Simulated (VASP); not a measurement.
# BaTiO3 in VASP: single point with PBE

Aim: the single point of BaTiO3 with PBE.

All numbers are computed with VASP 6.6.1; they aren't measurements. Logs are shortened: lines on timing, memory, paths and dates and some standing lists are left out, and cuts for length are marked.

## (1) The cell of the first run

The cell holds a slab with vacuum, 5 atoms: a = 3.994 Å, b = 4.075 Å, c = 12.857 Å, α = 90.00°, β = 90.00°, γ = 87.90°.

## (2) Single point, PBE

INCAR reads:

```
PREC = Accurate
ENCUT = 520
EDIFF = 1E-6
ISMEAR = -1
SIGMA = 0.1
LREAL = False
LASPH = True
NELM = 120
ALGO = Normal
ISIF = 2
LWAVE = False
LCHARG = True
GGA = PE
LELF = True
LVHAR = True
NBANDS = 28
GGA_COMPAT = False
NELMDL = -8
```

KPOINTS reads:

```
Automatic mesh
0
Gamma
  5 5 1
  0 0.5 0
```

POSCAR reads:

```
BaTiO3
1.0
    3.9944840000      0.0000000000      0.0000000000
    0.1491540000      4.0723280000      0.0000000000
    0.0000000000      0.0000000000     12.8574450000
Ba Ti O
1 1 3
Direct
    0.9989140000      0.9766070000      0.0801620000
    0.5071250000      0.4783980000      0.2188300000
    0.9803650000      0.4840130000      0.2220110000
    0.5185660000      0.4844820000      0.0737420000
    0.5084220000      0.9857030000      0.2265120000
```

Potentials or basis: VASP PAW PBE potentials, release 64 (Ba_sv, Ti_sv, O).

Started as:

```
$ cat potpaw_PBE.64/Ba_sv/POTCAR potpaw_PBE.64/Ti_sv/POTCAR potpaw_PBE.64/O/POTCAR > POTCAR
$ mpirun -np 1 vasp_std > vasp.out
```

OUTCAR:

```text
PREC = Accurate
   ENCUT = 520
   EDIFF = 1E-6
   ISMEAR = -1
   LREAL = False
   LASPH = True
   NELM = 120
   ISIF = 2
   GGA = PE
   NELMDL = -8

 ion  position               nearest neighbor table
   1  0.999  0.977  0.080-   3 2.72   5 2.72   3 2.76   4 2.77   5 2.77   4 2.83   4 2.83   4 2.99
                             2 3.31   2 3.33   2 3.38   2 3.43
   2  0.507  0.478  0.219-   4 1.87   3 1.89   5 2.01   5 2.07   3 2.10   1 3.31   1 3.33   1 3.38
                             1 3.43
   3  0.980  0.484  0.222-   2 1.89   2 2.10   1 2.72   1 2.76
   4  0.519  0.484  0.074-   2 1.87   1 2.77   1 2.83   1 2.83   1 2.99
   5  0.508  0.986  0.227-   2 2.01   2 2.07   1 2.72   1 2.77

  LATTYP: Found a simple monoclinic cell.
 ALAT       =     3.9944840000
 B/A-ratio  =     3.2187999752
 C/A-ratio  =     1.0201714561
 COS(beta)  =    -0.0366016826

  Lattice vectors:

 A1 = (   3.9944840000,   0.0000000000,   0.0000000000)
 A2 = (   0.0000000000,   0.0000000000,  12.8574450000)
 A3 = (  -0.1491540000,  -4.0723280000,   0.0000000000)

Analysis of symmetry for initial positions (statically):
=====================================================================
 Subroutine PRICEL returns:
 Original cell was already a primitive cell.

 Routine SETGRP: Setting up the symmetry group for a
 simple monoclinic supercell.

 Subroutine GETGRP returns: Found  1 space group operations
 (whereof  1 operations were pure point group operations)
 out of a pool of  4 trial point group operations.

The static configuration has the point symmetry C_1 .

Analysis of symmetry for dynamics (positions and initial velocities):
=====================================================================
 Subroutine PRICEL returns:
 Original cell was already a primitive cell.

 Routine SETGRP: Setting up the symmetry group for a
 simple monoclinic supercell.

 Subroutine GETGRP returns: Found  1 space group operations
 (whereof  1 operations were pure point group operations)
 out of a pool of  4 trial point group operations.

The dynamic configuration has the point symmetry C_1 .

 Subroutine INISYM returns: Found  1 space group operations
 (whereof  1 operations are pure point group operations),
 and found     1 'primitive' translations

----------------------------------------------------------------------------------------

                                     Primitive cell

  volume of cell :     209.1501
[... 83 lines left out ...]
   EDIFF  = 0.1E-05   stopping-criterion for ELM
   LREAL  =      F    real-space projection
   EDIFFG = 0.1E-04   stopping-criterion for IOM
   NSW    =      0    number of steps for IOM
   IBRION =     -1    ionic relax: 0-MD 1-quasi-New 2-CG
   NFREE  =      0    steps in history (QN), initial steepest desc. (CG)
   ISIF   =      2    stress and relaxation
   ISYM   =      2    0-nonsym 1-usesym 2-fastsym
   POTIM  = 0.5000    time-step for ionic-motion
   TEBEG  =    0.0;   TEEND  =   0.0 temperature during run
   PSTRESS=    0.0 pullay stress
   NELECT =      40.0000    total number of electrons
   NUPDOWN=      -1.0000    fix difference up-down
   EMIN   =  10.00;   EMAX   =-10.00  energy-range for DOS
   EFERMI =   0.00;   METHOD = LEGACY
   ISMEAR =    -1;   SIGMA  =   0.10  broadening in eV -4-tet -1-fermi 0-gaus
   EFERMI_NEDOS =   21; number of points for ismear=-14 and -15
   IALGO  =     38    algorithm
   IMIX   =      4    mixing-type and parameters
     AMIX     =   0.40;   BMIX     =  1.00
     AMIX_MAG =   1.60;   BMIX_MAG =  1.00
  volume/ion in A,a.u.               =      41.83       282.28
  Fermi-wavevector in a.u.,A,eV,Ry     =   0.943211  1.782410 12.104378  0.889647
  Thomas-Fermi vector in A             =   2.070896
   LORBIT       =      0    0 simple, 1 ext, 2 COOP (PROOUT), +10 PAW based schemes
   GGA     = PE    functional components
   LHFCALC =     F    Hartree Fock is set to
   AEXX    =    0.0000 exact exchange contribution
   IVDW    =     0    specifies the selected vdW correction
   LEPSILON=     F    determine dielectric tensor
   LRPA    =     F    only Hartree local field effects (RPA)
 non-spin polarized calculation
  energy-cutoff  :      520.00
  volume of cell :      209.15
 maximum number of plane-waves:      5654
 NGX is ok and might be reduce to    30
   NGX = 15   NGY = 15   NGZ = 47

 number of electron      39.9999998 magnetization

 Free energy of the ion-electron system (eV)
  ---------------------------------------------------
  ext. energy  EPLUGINS =         0.00000000
  ---------------------------------------------------
  free energy    TOTEN  =       -38.40096472 eV

  energy without entropy =      -38.40094636  energy(sigma->0) =      -38.40095554

 E-fermi :  -0.5353     XC(G=0):  -4.5156

 val. band max:       -1.5384136837   @ k =   0.4000   0.5000   0.0000
 cond. band min:       0.4644442099   @ k =   0.0000   0.1000   0.0000
 fundamental gap:      2.0028578937
 Fermi energy:        -0.5353082042

 k-point     1 :       0.0000    0.1000    0.0000
  band No.  band energies     occupation
      1     -58.3557      2.00000
      2     -34.7421      2.00000
      3     -34.5445      2.00000
      4     -34.4951      2.00000
      5     -27.6274      2.00000
      6     -18.4077      2.00000
[... 392 lines left out ...]
     27       4.2480      0.00000
     28       4.6562      0.00000

------------------------ aborting loop because EDIFF is reached ----------------------------------------

  FORCE on cell =-STRESS in cart. coord.  units (eV):
  Direction    XX          YY          ZZ          XY          YZ          ZX
  --------------------------------------------------------------------------------------
  -------------------------------------------------------------------------------------
  Total       -2.1313889     -4.4150979     -1.5892264     -1.6410854     -0.0281620      0.8855219
  in kB      -16.3273301    -33.8214960    -12.1741388    -12.5714002     -0.2157327      6.7834679
  external PRESSURE =     -20.7743216 kB  Pullay stress =       0.0000000 kB

 VOLUME and BASIS-vectors are now :
 -----------------------------------------------------------------------------
  energy-cutoff  :      520.00
  volume of cell :      209.15
      direct lattice vectors                 reciprocal lattice vectors
     3.994484000  0.000000000  0.000000000     0.250345226 -0.009169200  0.000000000
     0.149154000  4.072328000  0.000000000     0.000000000  0.245559788  0.000000000
     0.000000000  0.000000000 12.857445000     0.000000000  0.000000000  0.077775950

 POSITION                                       TOTAL-FORCE (eV/Angst)
 -----------------------------------------------------------------------------------
      4.13581      3.97706      1.03068         0.058252      0.048479      0.387320
      2.09706      1.94819      2.81359         0.360465     -0.171027     -1.475825
      3.98824      1.97106      2.85449         0.632247     -0.052189      0.563900
      2.14367      1.97297      0.94813        -0.542978     -0.022121      0.426502
      2.17791      4.01411      2.91237        -0.507987      0.196858      0.098102
 -----------------------------------------------------------------------------------
    total drift:                               -0.000314      0.000822      0.000012

  FREE ENERGIE OF THE ION-ELECTRON SYSTEM (eV)
  ---------------------------------------------------
  free  energy   TOTEN  =       -38.4009647195 eV

  energy  without entropy=      -38.4009463636  energy(sigma->0) =      -38.40095554
```

OSZICAR:

```text
N       E                     dE             d eps       ncg     rms          rms(c)
DAV:   1     0.418547137675E+03    0.41855E+03   -0.18630E+04   808   0.124E+03
DAV:   2     0.608807157618E+01   -0.41246E+03   -0.39745E+03  1000   0.337E+02
DAV:   3    -0.488062975604E+02   -0.54894E+02   -0.54560E+02  1032   0.127E+02
DAV:   4    -0.514909150058E+02   -0.26846E+01   -0.26783E+01  1152   0.267E+01
[... 18 lines left out ...]
DAV:  23    -0.384009092931E+02   -0.78311E-04   -0.27177E-05   980   0.381E-02    0.543E-03
DAV:  24    -0.384009498662E+02   -0.40573E-04   -0.15400E-05   856   0.233E-02    0.627E-03
DAV:  25    -0.384009578222E+02   -0.79560E-05   -0.25139E-06   836   0.119E-02    0.122E-03
DAV:  26    -0.384009638921E+02   -0.60699E-05   -0.15462E-06   776   0.533E-03    0.125E-03
DAV:  27    -0.384009647195E+02   -0.82737E-06   -0.23368E-07   724   0.394E-03
   1 F= -.38400965E+02 E0= -.38400956E+02  d E =-.183559E-04
```

Run time: 4.4 min. Hardware: 1 thread of Intel Xeon 8481C, shared host; peak memory 0.32 GiB.

Results:

| Quantity | Value |
| --- | --- |
| Free energy | -38.4010 eV |
| Largest force | 1.529 eV/Å |
| Band gap on the k mesh | 2.00 eV (least direct gap 2.52 eV) |

Forces in eV/Å, atoms in the order of the input:
```
Ba   0.058  0.048  0.387
Ti   0.360 -0.171 -1.476
O    0.632 -0.052  0.564
O   -0.543 -0.022  0.427
O   -0.508  0.197  0.098
```

Levels at points of the mesh, in eV from the valence-band top:
| k point | band 18 | band 19 | band 20 | band 21 | band 22 | band 23 |
| --- | --- | --- | --- | --- | --- | --- |
| (0.00, 0.50, 0.00) | -1.41 | -1.35 | -0.78 | 2.49 | 3.23 | 3.30 |

Caveat: there is no dipole correction, which matters where the two faces differ; spin-orbit coupling is left out, which moves the levels of the heavy elements.
